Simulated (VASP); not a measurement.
# C: relaxation of the atoms with LDA

The system is C.

```
C
1.0
     2.44555    0.00000    0.00000
     0.00000    4.23347    0.00000
     0.00000    0.00000    6.66797
C
8
Direct
  0.50000 0.66670 0.50000
  0.00000 0.83330 0.50000
  0.50000 0.16670 0.00000
  0.00000 0.33330 0.00000
  0.00000 0.66670 0.00000
  0.50000 0.83330 0.00000
  0.00000 0.16670 0.50000
  0.50000 0.33330 0.50000
```

This cell differs from its parent crystal: strain along c alone, the other axes held: -1.0 %.

| Property | Result |
| --- | --- |
| Program | VASP 6.6.1 |
| Task | relaxation of the atoms |
| Functional | LDA |
| Potentials or basis | VASP PAW LDA potentials, release 64 (C) |
| Cutoff | 520 eV |
| k mesh | 14 × 8 × 6 |
| Occupations | gaussian, width 0.1 eV |
| Spin | no spin polarisation |
| Dipole correction | no |
| Further INCAR settings | ALGO = Fast; EDIFF = 1e-07; IBRION = 2; EDIFFG = -0.008; NSW = 60 |

```json
{
 "Energy gained by relaxing": "0.0 meV/atom",
 "Ionic steps": "3",
 "Pressure after relaxing": "0.9 GPa",
 "Band gap on the k mesh": "zero (bands 16 and 17 overlap by 0.23 eV)"
}
```

Stress tensor (GPa, compression positive):
```
1.40 0.00 0.00
0.00 1.17 0.00
0.00 0.00 0.06
```

Final structure:
```xyz
8
Lattice="2.4455 0.0000 0.0000 0.0000 4.2335 0.0000 0.0000 0.0000 6.6680" Properties=species:S:1:pos:R:3 pbc="T T T"
C     1.2228    2.8223    3.3340
C     0.0000    3.5279    3.3340
C     1.2228    0.7056    0.0000
C     0.0000    1.4111    0.0000
C     0.0000    2.8223    0.0000
C     1.2228    3.5279    0.0000
C     0.0000    0.7056    3.3340
C     1.2228    1.4111    3.3340
```

Levels at points of the mesh, in eV from the Fermi level:
```tsv
k point	band 12	band 13	band 14	band 15	band 16	band 17	band 18	band 19	band 20	band 21
(0.00, 0.00, 0.00)	-2.98	-2.96	-2.95	-2.94	-1.55	0.87	2.56	3.87	7.53	7.97
(0.50, 0.00, 0.00)	-8.95	-3.50	-3.50	-1.99	-1.99	2.31	2.31	3.57	3.57	9.27
(0.00, 0.50, 0.00)	-5.04	-4.99	-4.99	-4.94	-4.94	5.70	5.70	7.07	7.07	7.72
(0.50, 0.50, 0.00)	-6.40	-2.49	-2.49	-2.49	-2.49	1.89	1.89	1.89	1.89	7.77
(0.00, 0.00, 0.50)	-2.96	-2.95	-2.95	-2.38	-2.38	1.63	1.63	6.59	6.59	7.75
(0.50, 0.00, 0.50)	-9.01	-2.79	-2.79	-2.79	-2.79	2.89	2.89	2.89	2.89	10.21
(0.00, 0.50, 0.50)	-6.03	-5.02	-5.02	-5.02	-5.02	7.32	7.32	7.32	7.32	8.02
(0.50, 0.50, 0.50)	-6.40	-2.38	-2.38	-2.38	-2.38	1.62	1.62	1.62	1.62	7.76
```

Run time: 66 s on 4 MPI ranks on Oxide Virtual Turin-like Processor (shared host), peak memory 0.24 GiB a rank.

Caveat: the cell differs from its parent crystal (strain along c alone, the other axes held: -1.0 %).
